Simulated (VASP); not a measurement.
# PdI (zincblende type) (F-43m) in VASP: single point with PBEsol

Aim: the single point of PdI (zincblende type) with PBEsol.

Program: VASP 6.6.1. These are calculated values, not measurements. Logs are shortened: lines on timing, memory, paths and dates and some standing lists are left out, and cuts for length are marked.

**1. The cell of the first run**

Symmetry: F-43m, No. 216, cubic system. Conventional cell: a = 4.903 Å, b = 4.903 Å, c = 4.903 Å, α = 90.00°, β = 90.00°, γ = 90.00°. Within 2.8 Å of Pd (site symmetry -43m) lie 4 I at 2.12 Å. Within 2.8 Å of I (site symmetry -43m) lie 4 Pd at 2.12 Å.

**2. Single point, PBEsol**

File INCAR:

```
SYSTEM = PdI
ALGO     = Normal         ! electronic algorithm
EDIFF    = 1E-6           ! SCF threshold, eV
ENCUT    = 500            ! plane-wave cutoff, eV
GGA      = PS             ! functional
GGA_COMPAT= .False.      
ISIF     = 2              ! what is computed and relaxed
ISMEAR   = -1             ! smearing method
LASPH    = .True.         ! aspherical terms in the spheres
LCHARG   = .False.        ! write CHGCAR
LREAL    = .False.        ! projectors in reciprocal space
LWAVE    = .False.        ! write WAVECAR
NBANDS   = 16             ! bands
NELM     = 120            ! most SCF steps
PREC     = Accurate       ! precision mode
SIGMA    = 0.05           ! smearing width, eV
```

File KPOINTS:

```
k-points
0
Gamma
  13 13 13
  0 0 0
```

File POSCAR:

```
PdI
1.0
    0.0000000000      2.4513412028      2.4513412028
    2.4513412028      0.0000000000      2.4513412028
    2.4513412028      2.4513412028      0.0000000000
Pd I
1 1
Direct
    0.0000000000      0.0000000000      0.0000000000
    0.2500000000      0.2500000000      0.2500000000
```

Potentials or basis: VASP PAW PBE potentials, release 64 (Pd, I).

Launch:

```sh
> cat potpaw_PBE.64/Pd/POTCAR potpaw_PBE.64/I/POTCAR > POTCAR
> mpirun -np 1 vasp_std > vasp.out
```

OUTCAR:

```text
SYSTEM = PdI
   EDIFF = 1E-6
   ENCUT = 500
   GGA = PS
   ISIF = 2
   ISMEAR = -1
   LASPH = .True.
   LREAL = .False.
   NELM = 120
   PREC = Accurate

 ion  position               nearest neighbor table
   1  0.000  0.000  0.000-   2 2.12   2 2.12   2 2.12   2 2.12
   2  0.250  0.250  0.250-   1 2.12   1 2.12   1 2.12   1 2.12

  LATTYP: Found a face centered cubic cell.
 ALAT       =     4.9026824056

  Lattice vectors:

 A1 = (   0.0000000000,   2.4513412028,   2.4513412028)
 A2 = (   2.4513412028,   0.0000000000,   2.4513412028)
 A3 = (   2.4513412028,   2.4513412028,   0.0000000000)

Analysis of symmetry for initial positions (statically):
=====================================================================
 Subroutine PRICEL returns:
 Original cell was already a primitive cell.

 Routine SETGRP: Setting up the symmetry group for a
 face centered cubic supercell.

 Subroutine GETGRP returns: Found 24 space group operations
 (whereof 24 operations were pure point group operations)
 out of a pool of 48 trial point group operations.

The static configuration has the point symmetry T_d .

Analysis of symmetry for dynamics (positions and initial velocities):
=====================================================================
 Subroutine PRICEL returns:
 Original cell was already a primitive cell.

 Routine SETGRP: Setting up the symmetry group for a
 face centered cubic supercell.

 Subroutine GETGRP returns: Found 24 space group operations
 (whereof 24 operations were pure point group operations)
 out of a pool of 48 trial point group operations.

The dynamic configuration has the point symmetry T_d .

 Subroutine INISYM returns: Found 24 space group operations
 (whereof 24 operations are pure point group operations),
 and found     1 'primitive' translations

----------------------------------------------------------------------------------------

                                     Primitive cell

  volume of cell :      29.4606

  direct lattice vectors                    reciprocal lattice vectors
     0.000000000  2.451341203  2.451341203    -0.203969973  0.203969973  0.203969973
     2.451341203  0.000000000  2.451341203     0.203969973 -0.203969973  0.203969973
     2.451341203  2.451341203  0.000000000     0.203969973  0.203969973 -0.203969973

  length of vectors
     3.466719975  3.466719975  3.466719975     0.353286357  0.353286357  0.353286357

  position of ions in fractional coordinates (direct lattice)
     0.000000000  0.000000000  0.000000000
     0.250000000  0.250000000  0.250000000

  ion indices of the primitive-cell ions
   primitive index   ion index
                 1           1
                 2           2

----------------------------------------------------------------------------------------

 KPOINTS: k-points

Automatic generation of k-mesh.
 Grid dimensions read from file:
 generate k-points for:   13   13   13

 Generating k-lattice:

  Cartesian coordinates                     Fractional coordinates (reciprocal lattice)
    -0.015689998  0.015689998  0.015689998     0.076923077  0.000000000  0.000000000
     0.015689998 -0.015689998  0.015689998     0.000000000  0.076923077  0.000000000
     0.015689998  0.015689998 -0.015689998     0.000000000  0.000000000  0.076923077

  Length of vectors
     0.027175874  0.027175874  0.027175874

  Shift w.r.t. Gamma in fractional coordinates (k-lattice)
     0.000000000  0.000000000  0.000000000

 Subroutine IBZKPT returns following result:
 ===========================================

 Found     84 irreducible k-points:

 Following reciprocal coordinates:
            Coordinates               Weight
  0.000000  0.000000  0.000000      1.000000
  0.076923  0.000000  0.000000      8.000000
  0.153846  0.000000  0.000000      8.000000
  0.230769  0.000000  0.000000      8.000000
  0.307692  0.000000  0.000000      8.000000
  0.384615  0.000000  0.000000      8.000000
[... 16 lines left out ...]
  0.384615  0.153846  0.000000     24.000000
  0.461538  0.153846  0.000000     24.000000
 [... further k-points ...]
   k-points           NKPTS =     84   k-points in BZ     NKDIM =     84   number of bands    NBANDS=     16
   number of dos      NEDOS =    301   number of ions     NIONS =      2
   total plane-waves  NPLWV =  21952
   dimension x,y,z NGX =    28 NGY =   28 NGZ =   28
   dimension x,y,z NGXF=    56 NGYF=   56 NGZF=   56
   ions per type =               1   1
   NGX,Y,Z   is equivalent  to a cutoff of  13.43, 13.43, 13.43 a.u.
   NGXF,Y,Z  is equivalent  to a cutoff of  26.85, 26.85, 26.85 a.u.
 SYSTEM =  PdI
   PREC   = accura    normal or accurate (medium, high low for compatibility)
   ISTART =      0    job   : 0-new  1-cont  2-samecut
   ICHARG =      2    charge: 1-file 2-atom 10-const
   ISPIN  =      1    spin polarized calculation?
   LNONCOLLINEAR =      F non collinear calculations
   LSORBIT =      F    spin-orbit coupling
   LASPH  =      T    aspherical Exc in radial PAW
   ENCUT  =  500.0 eV  36.75 Ry    6.06 a.u.   6.32  6.32  6.32*2*pi/ulx,y,z
   NELM   =    120;   NELMIN=  2; NELMDL= -5     # of ELM steps
   EDIFF  = 0.1E-05   stopping-criterion for ELM
   LREAL  =      F    real-space projection
   EDIFFG = 0.1E-04   stopping-criterion for IOM
   NSW    =      0    number of steps for IOM
   IBRION =     -1    ionic relax: 0-MD 1-quasi-New 2-CG
   NFREE  =      0    steps in history (QN), initial steepest desc. (CG)
   ISIF   =      2    stress and relaxation
   ISYM   =      2    0-nonsym 1-usesym 2-fastsym
   POTIM  = 0.5000    time-step for ionic-motion
   TEBEG  =    0.0;   TEEND  =   0.0 temperature during run
   PSTRESS=    0.0 pullay stress
   NELECT =      17.0000    total number of electrons
   NUPDOWN=      -1.0000    fix difference up-down
   EMIN   =  10.00;   EMAX   =-10.00  energy-range for DOS
   EFERMI =   0.00;   METHOD = LEGACY
   ISMEAR =    -1;   SIGMA  =   0.05  broadening in eV -4-tet -1-fermi 0-gaus
   EFERMI_NEDOS =   21; number of points for ismear=-14 and -15
   IALGO  =     38    algorithm
   IMIX   =      4    mixing-type and parameters
     AMIX     =   0.40;   BMIX     =  1.00
     AMIX_MAG =   1.60;   BMIX_MAG =  1.00
  volume/ion in A,a.u.               =      14.73        99.40
  Fermi-wavevector in a.u.,A,eV,Ry     =   1.362942  2.575587 25.274331  1.857611
  Thomas-Fermi vector in A             =   2.489388
   LORBIT       =      0    0 simple, 1 ext, 2 COOP (PROOUT), +10 PAW based schemes
   GGA     = PS    functional components
   LHFCALC =     F    Hartree Fock is set to
   AEXX    =    0.0000 exact exchange contribution
   IVDW    =     0    specifies the selected vdW correction
   LEPSILON=     F    determine dielectric tensor
   LRPA    =     F    only Hartree local field effects (RPA)
 non-spin polarized calculation
  energy-cutoff  :      500.00
  volume of cell :       29.46
 maximum number of plane-waves:       763
 NGX is ok and might be reduce to    28

 number of electron      17.0000002 magnetization

 Free energy of the ion-electron system (eV)
  ---------------------------------------------------
  ext. energy  EPLUGINS =         0.00000000
  ---------------------------------------------------
  free energy    TOTEN  =         1.47804451 eV

  energy without entropy =        1.48350395  energy(sigma->0) =        1.48077423

 E-fermi :  16.4248     XC(G=0): -13.0588

 val. band max:       16.3890265500   @ k =  -0.3077   0.2308   0.0000
 cond. band min:      16.4622914851   @ k =   0.3846   0.0769   0.0000
 fundamental gap:      0.0732649351
 Fermi energy:        16.4247532975

 k-point     1 :       0.0000    0.0000    0.0000
  band No.  band energies     occupation
      1      -2.8710      2.00000
      2       6.5058      2.00000
      3       6.5058      2.00000
      4       6.5058      2.00000
      5       9.9202      2.00000
      6       9.9202      2.00000
[... 8 lines left out ...]
     15      27.7055      0.00000
     16      27.7055      0.00000

 k-point     2 :       0.0769    0.0000    0.0000
  band No.  band energies     occupation
      1      -2.7839      2.00000
      2       6.4385      2.00000
      3       6.5466      2.00000
      4       6.5466      2.00000
      5       9.8935      2.00000
      6       9.8935      2.00000
[... 8 lines left out ...]
     15      27.5171      0.00000
     16      27.5171      0.00000

 k-point     3 :       0.1538    0.0000    0.0000
  band No.  band energies     occupation
      1      -2.5347      2.00000
      2       6.2711      2.00000
      3       6.6558      2.00000
      4       6.6558      2.00000
      5       9.8369      2.00000
      6       9.8369      2.00000
[... 8 lines left out ...]
     15      27.2882      0.00000
     16      27.2882      0.00000

 k-point     4 :       0.2308    0.0000    0.0000
  band No.  band energies     occupation
      1      -2.1619      2.00000
      2       6.0864      2.00000
      3       6.7958      2.00000
      4       6.7958      2.00000
      5       9.8067      2.00000
      6       9.8067      2.00000
[... 8 lines left out ...]
     15      27.3977      0.00000
     16      27.7687      0.00000
[... 324 lines left out ...]
 k-point    22 :       0.3077    0.1538    0.0000
  band No.  band energies     occupation
      1      -1.7673      2.00000
      2       5.8203      2.00000
      3       7.0153      2.00000
      4       7.0933      2.00000
      5       9.4789      2.00000
      6      10.0498      2.00000
[... 8 lines left out ...]
     15      29.4141      0.00000
     16      29.7796      0.00000

 k-point    23 :       0.3846    0.1538    0.0000
  band No.  band energies     occupation
      1      -1.3760      2.00000
      2       5.8254      2.00000
      3       7.0585      2.00000
      4       7.2115      2.00000
      5       9.6403      2.00000
      6      10.1057      2.00000
[... 8 lines left out ...]
     15      30.0019      0.00000
     16      30.5067      0.00000

 k-point    24 :       0.4615    0.1538    0.0000
  band No.  band energies     occupation
      1      -1.0659      2.00000
      2       5.9593      2.00000
      3       7.0507      2.00000
      4       7.2650      2.00000
      5       9.9013      2.00000
      6      10.1294      2.00000
[... 8 lines left out ...]
     15      30.4711      0.00000
     16      31.2626      0.00000

 [... further k-points ...]

------------------------ aborting loop because EDIFF is reached ----------------------------------------

  FORCE on cell =-STRESS in cart. coord.  units (eV):
  Direction    XX          YY          ZZ          XY          YZ          ZX
  --------------------------------------------------------------------------------------
  -------------------------------------------------------------------------------------
  Total       38.4376459     38.4376459     38.4376459      0.0000000     -0.0000000     -0.0000000
  in kB     2090.3840034   2090.3840034   2090.3840034      0.0000000     -0.0000000     -0.0000000
  external PRESSURE =    2090.3840034 kB  Pullay stress =       0.0000000 kB

 VOLUME and BASIS-vectors are now :
 -----------------------------------------------------------------------------
  energy-cutoff  :      500.00
  volume of cell :       29.46
      direct lattice vectors                 reciprocal lattice vectors
     0.000000000  2.451341203  2.451341203    -0.203969973  0.203969973  0.203969973
     2.451341203  0.000000000  2.451341203     0.203969973 -0.203969973  0.203969973
     2.451341203  2.451341203  0.000000000     0.203969973  0.203969973 -0.203969973

 POSITION                                       TOTAL-FORCE (eV/Angst)
 -----------------------------------------------------------------------------------
      0.00000      0.00000      0.00000         0.000000      0.000000      0.000000
      1.22567      1.22567      1.22567        -0.000000     -0.000000     -0.000000
 -----------------------------------------------------------------------------------
    total drift:                               -0.000000     -0.000000      0.000000

  FREE ENERGIE OF THE ION-ELECTRON SYSTEM (eV)
  ---------------------------------------------------
  free  energy   TOTEN  =         1.4780445086 eV

  energy  without entropy=        1.4835039548  energy(sigma->0) =        1.48077423
```

Run time: 27 s. Hardware: 1 thread of Intel Xeon (Emerald Rapids), shared host; peak memory 0.18 GiB.

Results:

```
Free energy            : 1.4780 eV
Pressure               : 209.0 GPa
Band gap on the k mesh : zero (an odd number of electrons rules out a gap without spin polarisation)
```

Caveat: the cell stands under pressure; the PAW data sets were made with another functional, which shifts forces and pressure a little; spin-orbit coupling is left out, which moves the levels of the heavy elements; an odd number of electrons without spin polarisation forces a metal; a magnetic or distorted state may lie lower.

The gap in the log of VASP goes by the Fermi energy; the results here count the filled bands.